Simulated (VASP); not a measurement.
# Si (I4/mmm) in VASP: notebook, part 2 of 2

VASP 6.6.1. The steps go on from the part before.

### 3 Single point, PBEsol-based global hybrid with 25 % exact exchange

POSCAR

```
Si
1.0
   -1.6269149300      1.6269149300      1.3203298500
    1.6269149300     -1.6269149300      1.3203298500
    1.6269149300      1.6269149300     -1.3203298500
Si
1
Direct
    0.0000000000      0.0000000000      0.0000000000
```

INCAR.step1

```
PREC = Accurate
ENCUT = 520
EDIFF = 1E-5
ISMEAR = -1
SIGMA = 0.05
LREAL = F
LASPH = T
NELM = 60
ALGO = Normal
ISIF = 2
LWAVE = T
GGA = PE
NBANDS = 8
```

INCAR.step2

```
PREC = Accurate
ENCUT = 520
EDIFF = 1E-6
ISMEAR = -1
SIGMA = 0.05
LREAL = F
LASPH = T
NELM = 60
ALGO = Normal
ISIF = 2
LWAVE = F
LCHARG = T
GGA = PS
LHFCALC = T
AEXX = 0.25
PRECFOCK = Normal
LELF = T
LVHAR = T
ISTART = 1
NBANDS = 8
```

KPOINTS

```
Automatic mesh
0
Gamma
  7 7 7
```

Potentials or basis: VASP PAW PBE potentials, release 64 (Si).

Launch:

```bash
cat potpaw_PBE.64/Si/POTCAR > POTCAR
cp INCAR.step1 INCAR
mpirun -np 1 vasp_std > vasp.out
cp INCAR.step2 INCAR
mpirun -np 1 vasp_std > vasp.out
```

OUTCAR:

```text
PREC = Accurate
   ENCUT = 520
   EDIFF = 1E-6
   ISMEAR = -1
   LREAL = F
   LASPH = T
   NELM = 60
   ISIF = 2
   GGA = PS
   LHFCALC = T
   AEXX = 0.25
   PRECFOCK = Normal
   ISTART = 1

 ion  position               nearest neighbor table
   1  0.000  0.000  0.000-

  LATTYP: Found a body centered tetragonal cell.
 ALAT       =     3.2538298600
 C/A-ratio  =     0.8115543263

  Lattice vectors:

 A1 = (  -1.6269149300,   1.6269149300,   1.3203298500)
 A2 = (   1.6269149300,  -1.6269149300,   1.3203298500)
 A3 = (   1.6269149300,   1.6269149300,  -1.3203298500)

Analysis of symmetry for initial positions (statically):
=====================================================================
 Subroutine PRICEL returns:
 Original cell was already a primitive cell.

 Routine SETGRP: Setting up the symmetry group for a
 body centered tetragonal supercell.

 Subroutine GETGRP returns: Found 16 space group operations
 (whereof 16 operations were pure point group operations)
 out of a pool of 16 trial point group operations.

[... 168 lines left out ...]

 val. band max:       10.3081786219   @ k =  -0.4286   0.1429   0.0000
 cond. band min:      10.7472713432   @ k =   0.2857   0.1429   0.1429
 fundamental gap:      0.4390927213
 Fermi energy:        10.7347447396

 k-point     1 :       0.0000    0.0000    0.0000
  band No.  band energies     occupation
      1      -6.5520      2.00000
      2      21.4638      0.00000
      3      22.1396      0.00000
      4      22.1396      0.00000
      5      25.0246      0.00000
      6      26.1679      0.00000
      7      27.4555      0.00000
      8      27.4555      0.00000
[... 243 lines left out ...]
 k-point    24 :      -0.4286    0.4286    0.1429
  band No.  band energies     occupation
      1      -0.4711      2.00000
      2       3.9817      2.00000
      3      19.0063      0.00000
      4      20.6673      0.00000
      5      21.6697      0.00000
      6      25.0401      0.00000
      7      26.6558      0.00000
      8      30.8029      0.00000

 [... further k-points ...]

------------------------ aborting loop because EDIFF is reached ----------------------------------------

  FORCE on cell =-STRESS in cart. coord.  units (eV):
  Direction    XX          YY          ZZ          XY          YZ          ZX
  --------------------------------------------------------------------------------------
  -------------------------------------------------------------------------------------
  Total        0.0135173      0.0135173     -0.1643200      0.0000000      0.0000000      0.0000000
  in kB        1.5492770      1.5492770    -18.8334055      0.0000000      0.0000000      0.0000000
  external PRESSURE =      -5.2449505 kB  Pullay stress =       0.0000000 kB

 VOLUME and BASIS-vectors are now :
 -----------------------------------------------------------------------------
  energy-cutoff  :      520.00
  volume of cell :       13.98
      direct lattice vectors                 reciprocal lattice vectors
    -1.626914930  1.626914930  1.320329850     0.000000000  0.307330144  0.378693249
     1.626914930 -1.626914930  1.320329850     0.307330144  0.000000000  0.378693249
     1.626914930  1.626914930 -1.320329850     0.307330144  0.307330144  0.000000000

 POSITION                                       TOTAL-FORCE (eV/Angst)
 -----------------------------------------------------------------------------------
      0.00000      0.00000      0.00000         0.000000     -0.000000     -0.000000
 -----------------------------------------------------------------------------------
    total drift:                                0.000000      0.000000     -0.000000

  FREE ENERGIE OF THE ION-ELECTRON SYSTEM (eV)
  ---------------------------------------------------
  free  energy   TOTEN  =        -6.4271517246 eV

  energy  without entropy=       -6.4239453880  energy(sigma->0) =       -6.42554856
```

OSZICAR.step1:

```text
N       E                     dE             d eps       ncg     rms          rms(c)
DAV:   1    -0.262468789104E+01   -0.26247E+01   -0.18806E+03   672   0.389E+02
DAV:   2    -0.493227822617E+01   -0.23076E+01   -0.22210E+01  1008   0.292E+01
DAV:   3    -0.494405818420E+01   -0.11780E-01   -0.11776E-01   688   0.219E+00
DAV:   4    -0.494406964831E+01   -0.11464E-04   -0.11464E-04  1056   0.750E-02
DAV:   5    -0.494406964863E+01   -0.31706E-09   -0.61667E-09   704   0.473E-04    0.291E+00
DAV:   6    -0.493244470415E+01    0.11625E-01   -0.36007E-03   752   0.265E-01    0.162E+00
DAV:   7    -0.492570298530E+01    0.67417E-02   -0.74628E-03   712   0.381E-01    0.144E-01
DAV:   8    -0.492568419587E+01    0.18789E-04   -0.33287E-05  1016   0.458E-02    0.101E-02
DAV:   9    -0.492568463231E+01   -0.43644E-06   -0.46179E-07   472   0.381E-03
   1 F= -.49256846E+01 E0= -.49227388E+01  d E =-.589176E-02
```

Run time: 3.1 min. Hardware: 1 thread of AMD EPYC 9R45 (Zen 5), shared host; peak memory 0.1 GiB.

What came out:

* Free energy: -6.4272 eV
* Pressure: -0.5 GPa
* Band gap on the k mesh: zero (bands 2 and 3 overlap by 14.89 eV)

Stress tensor (GPa, compression positive):
```
 0.15  0.00  0.00
 0.00  0.15  0.00
 0.00  0.00 -1.88
```

Levels at points of the mesh, in eV from the Fermi level:
| k point | band 1 | band 2 | band 3 | band 4 | band 5 | band 6 |
| --- | --- | --- | --- | --- | --- | --- |
| (0.00, 0.00, 0.00) | -17.29 | 10.73 | 11.40 | 11.40 | 14.29 | 15.43 |

Caveat: the k points lie up to 0.44 Å⁻¹ apart, too coarse for converged energies and pressures of a metal; the PAW data sets were made with another functional, which shifts forces and pressure a little.

### 4 Single point, B3LYP

POSCAR is that of step 3.

INCAR.step1

```
PREC = Accurate
ENCUT = 520
EDIFF = 1E-5
ISMEAR = -1
SIGMA = 0.05
LREAL = False
LASPH = True
NELM = 60
ALGO = Normal
ISIF = 2
LWAVE = True
GGA = PE
NBANDS = 8
```

INCAR.step2

```
PREC = Accurate
ENCUT = 520
EDIFF = 1E-6
ISMEAR = -1
SIGMA = 0.05
LREAL = False
LASPH = True
NELM = 60
ALGO = Normal
ISIF = 2
LWAVE = False
LCHARG = True
GGA = B3
LHFCALC = True
AEXX = 0.2
AGGAX = 0.72
AGGAC = 0.81
ALDAC = 0.19
PRECFOCK = Normal
LELF = True
LVHAR = True
ISTART = 1
NBANDS = 8
```

KPOINTS

```
regular mesh
0
Gamma
  7 7 7
```

Launch:

```bash
cat potpaw_PBE.64/Si/POTCAR > POTCAR
cp INCAR.step1 INCAR
mpirun -np 1 vasp_std > vasp.out
cp INCAR.step2 INCAR
mpirun -np 1 vasp_std > vasp.out
```

Run time: 3.4 min. Hardware: 1 thread of AMD EPYC 9R45 (Zen 5), shared host; peak memory 0.09 GiB.

It converged, with:

```yaml
Free_energy: -4.8542 eV
Pressure: 9.6 GPa
Band_gap_on_the_k_mesh: zero (bands 2 and 3 overlap by 14.50 eV)
```

Stress tensor (GPa, compression positive):
```
10.66  0.00  0.00
 0.00 10.66  0.00
 0.00  0.00  7.58
```

Levels at points of the mesh, in eV from the Fermi level:
| k point | band 1 | band 2 | band 3 | band 4 | band 5 | band 6 | band 7 |
| --- | --- | --- | --- | --- | --- | --- | --- |
| (0.00, 0.00, 0.00) | -16.77 | 10.45 | 10.96 | 10.96 | 14.18 | 14.81 | 16.38 |

Caveat: the k points lie up to 0.44 Å⁻¹ apart, too coarse for converged energies and pressures of a metal; the PAW data sets were made with another functional, which shifts forces and pressure a little.

### 5 Single point, B3LYP

This run uses another cell than the first one, of 15.45 Å³/atom.

POSCAR

```
Si
1.0
   -1.7088435162      1.7088435162      1.3226230356
    1.7088435162     -1.7088435162      1.3226230356
    1.7088435162      1.7088435162     -1.3226230356
Si
1
Direct
    0.0000000000      0.0000000000      0.0000000000
```

INCAR.step1

```
PREC = Accurate ; ENCUT = 520
EDIFF = 1E-5 ; ISMEAR = -1
SIGMA = 0.05 ; LREAL = False
LASPH = True ; NELM = 60
ALGO = Normal ; ISIF = 2
LWAVE = True ; NBANDS = 8
GGA = PE
```

INCAR.step2

```
PREC = Accurate ; ENCUT = 520
EDIFF = 1E-6 ; ISMEAR = -1
SIGMA = 0.05 ; LREAL = False
LASPH = True ; NELM = 60
ALGO = Normal ; ISIF = 2
LWAVE = False ; LCHARG = True
GGA = B3 ; LHFCALC = True
AEXX = 0.2 ; AGGAX = 0.72
AGGAC = 0.81 ; ALDAC = 0.19
PRECFOCK = Normal ; LELF = True
LVHAR = True ; NBANDS = 8
ISTART = 1
```

KPOINTS

```
Automatic mesh
0
Gamma
  7 7 7
```

Launch:

```bash
cat potpaw_PBE.64/Si/POTCAR > POTCAR
cp INCAR.step1 INCAR
mpirun -np 1 vasp_std > vasp.out
cp INCAR.step2 INCAR
mpirun -np 1 vasp_std > vasp.out
```

Wall time 3.3 min (1 thread of AMD EPYC 9R45 (Zen 5), shared host); peak memory 0.1 GiB.

Results (log left out):

| Quantity | Value |
| --- | --- |
| Free energy | -4.9108 eV |
| Pressure | 0.3 GPa |
| Band gap on the k mesh | zero (bands 2 and 3 overlap by 13.10 eV) |

Stress tensor (GPa, compression positive):
```
0.27 0.00 0.00
0.00 0.27 0.00
0.00 0.00 0.41
```

Levels at points of the mesh, in eV from the Fermi level:
```csv
k point,band 1,band 2,band 3,band 4,band 5
"(0.00, 0.00, 0.00)",-15.74,9.43,9.43,9.71,12.98
```

Caveat: the k points lie up to 0.43 Å⁻¹ apart, too coarse for converged energies and pressures of a metal; the PAW data sets were made with another functional, which shifts forces and pressure a little.

### 6 Relaxation of cell and atoms, B3LYP

POSCAR

```
Si
1.0
   -1.6269149300      1.6269149300      1.3203298500
    1.6269149300     -1.6269149300      1.3203298500
    1.6269149300      1.6269149300     -1.3203298500
Si
1
Direct
    0.0000000000      0.0000000000      0.0000000000
```

INCAR.step1

```
ALGO = Normal ; EDIFF = 1E-5
ENCUT = 600 ; GGA = PE
ISMEAR = -1 ; LASPH = T
LCHARG = F ; LREAL = F
LWAVE = T ; NBANDS = 8
NELM = 100 ; PREC = Accurate
SIGMA = 0.05
```

INCAR.step2

```
AEXX = 0.2 ; AGGAC = 0.81
AGGAX = 0.72 ; ALDAC = 0.19
ALGO = Normal ; EDIFF = 1E-6
EDIFFG = -0.01 ; ENCUT = 600
GGA = B3 ; IBRION = 2
ISIF = 3 ; ISMEAR = -1
ISTART = 1 ; LASPH = T
LCHARG = F ; LHFCALC = T
LREAL = F ; LWAVE = F
NELM = 100 ; NSW = 60
PREC = Accurate ; PRECFOCK = Normal
SIGMA = 0.05
```

KPOINTS

```
k-points
0
Gamma
  7 7 7
```

Potentials or basis: VASP PAW PBE potentials, release 64 (Si).

Launch:

```bash
cat potpaw_PBE.64/Si/POTCAR > POTCAR
cp INCAR.step1 INCAR
mpirun -np 1 vasp_std > vasp.out
cp INCAR.step2 INCAR
mpirun -np 1 vasp_std > vasp.out
```

It took 12 min on 1 thread of AMD EPYC 9R45 (Zen 5), shared host; peak memory 0.11 GiB.

The run converged. Its results:

| Property | Result |
| --- | --- |
| Free energy | -4.9016 eV |
| Relaxed volume | 15.70 Å³/atom |
| Relaxed cell | a = 2.759 Å, b = 2.759 Å, c = 2.759 Å, α = 104.19°, β = 104.19°, γ = 120.64° |
| Space group after relaxing (to 0.1 Å) | I4/mmm (No. 139) |
| Energy gained by relaxing | 47.4 meV/atom |
| Ionic steps | 5 |
| Pressure after relaxing | 0.0 GPa |
| Band gap on the k mesh | zero (bands 2 and 3 overlap by 13.44 eV) |

The path:
| step | energy change (eV) | largest force (eV/Å) | pressure (GPa) | volume (Å³) |
| --- | --- | --- | --- | --- |
| 1 | 0.0000 | 0.0000 | 9.64 | 13.98 |
| 2 | -0.0470 | 0.0000 | -0.14 | 15.75 |
| 3 | -0.0470 | 0.0000 | 0.13 | 15.67 |
| 4 | -0.0470 | 0.0000 | -0.19 | 15.74 |
| 5 | -0.0474 | 0.0000 | -0.03 | 15.70 |

Final structure:
```cif
data_structure
_symmetry_space_group_name_H-M 'P 1'
_symmetry_Int_Tables_number 1
_cell_length_a 2.7593
_cell_length_b 2.7593
_cell_length_c 2.7593
_cell_angle_alpha 104.191
_cell_angle_beta 104.191
_cell_angle_gamma 120.643
_cell_volume 15.70
loop_
_atom_site_label
_atom_site_type_symbol
_atom_site_fract_x
_atom_site_fract_y
_atom_site_fract_z
_atom_site_occupancy
Si1 Si 0.00000 0.00000 0.00000 1
```

Levels at points of the mesh, in eV from the Fermi level:
| k point | band 1 | band 2 | band 3 | band 4 | band 5 | band 6 |
| --- | --- | --- | --- | --- | --- | --- |
| (0.00, 0.00, 0.00) | -15.67 | 9.66 | 9.66 | 10.08 | 13.05 | 13.46 |

Caveat: the k points lie up to 0.42 Å⁻¹ apart in the final cell, too coarse for converged energies and pressures of a metal; the PAW data sets were made with another functional, which shifts forces and pressure a little.

### 7 Summary

```tsv
task	level	cell	cutoff (eV)	share of exact exchange	gap on the mesh (eV)	pressure (GPa)
single point	PBE0	a = 2.653 Å, angles 104.3, 104.3, 120.3°, 1 atom	520	0.25	none	0.7
single point	PBEsol-based global hybrid with 25 % exact exchange	a = 2.653 Å, angles 104.3, 104.3, 120.3°, 1 atom	520	0.25	none	-0.5
single point	B3LYP	a = 2.653 Å, angles 104.3, 104.3, 120.3°, 1 atom	520	0.2	none	9.6
single point	B3LYP	a = 2.755 Å, angles 103.3, 103.3, 122.6°, 1 atom	520	0.2	none	0.3
relaxation of cell and atoms	B3LYP	relaxed from a = 2.653 Å, angles 104.3, 104.3, 120.3°, 1 atom	600	0.2	none	0.0
```

Alike in all rows: potentials or basis VASP PAW PBE potentials, release 64 (Si); no spin polarisation; k mesh 7 × 7 × 7; smearing fermi-dirac 0.05 eV.

Caveats: all runs use coarse meshes; the PAW data sets were made with another functional, which shifts forces and pressure a little.

Total energies depend on the potentials used, so only differences within one code and one set of settings carry meaning.

The gap in the log of VASP goes by the Fermi energy; the results here count the filled bands.